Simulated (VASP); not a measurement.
Wanted: the native input for a VASP 6.6.1 run.

```yaml
Task: single point
Functional: PBE
Potentials_or_basis: VASP PAW PBE potentials, release 64 (Hf_pv)
Cutoff: 520 eV
k_mesh: 6 × 6 × 6
Occupations: gaussian, width 0.1 eV
Spin: no spin polarisation
Dipole_correction: no
Further_INCAR_settings: ALGO = Normal; EDIFF = 1e-07; NBANDS = 22
```

The structure of Hf lies in POSCAR:

```
Hf
1.0
    5.0221506740      0.0000000029      0.0000000000
   -2.5110753396      4.3493100639      0.0000000000
    0.0000000000      0.0000000000      3.0652219969
Hf
3
Direct
    0.0000000000      0.0000000000      0.0000000000
    0.6666666667      0.3333333333      0.3375533679
    0.3333333333      0.6666666667      0.6624466321
```

This isn't the form of Hf at room conditions, which is hcp.

The input as run:

INCAR

```
PREC = Accurate
ENCUT = 520
EDIFF = 1E-7
ISMEAR = 0
SIGMA = 0.1
LREAL = F
LASPH = T
NELM = 60
ALGO = Normal
ISIF = 2
LWAVE = F
LCHARG = T
GGA = PE
LELF = T
LVHAR = T
NBANDS = 22
```

KPOINTS

```
regular mesh
0
Gamma
  6 6 6
```

Potentials or basis: VASP PAW PBE potentials, release 64 (Hf_pv).

Run with:

```console
$ cat potpaw_PBE.64/Hf_pv/POTCAR > POTCAR
$ mpirun -np 1 vasp_std > vasp.out
```

Results of the run:

```
Pressure               : -0.4 GPa
Band gap on the k mesh : zero (bands 15 and 16 overlap by 0.88 eV)
```

Caveat: spin-orbit coupling is left out, which moves the levels of the heavy elements.

Wall time 40 s on 1 thread of Intel(R) Xeon(R) Platinum 8259CL CPU @ 2.50GHz (Skylake/Cascade Lake) (shared host), peak memory 0.2 GiB.
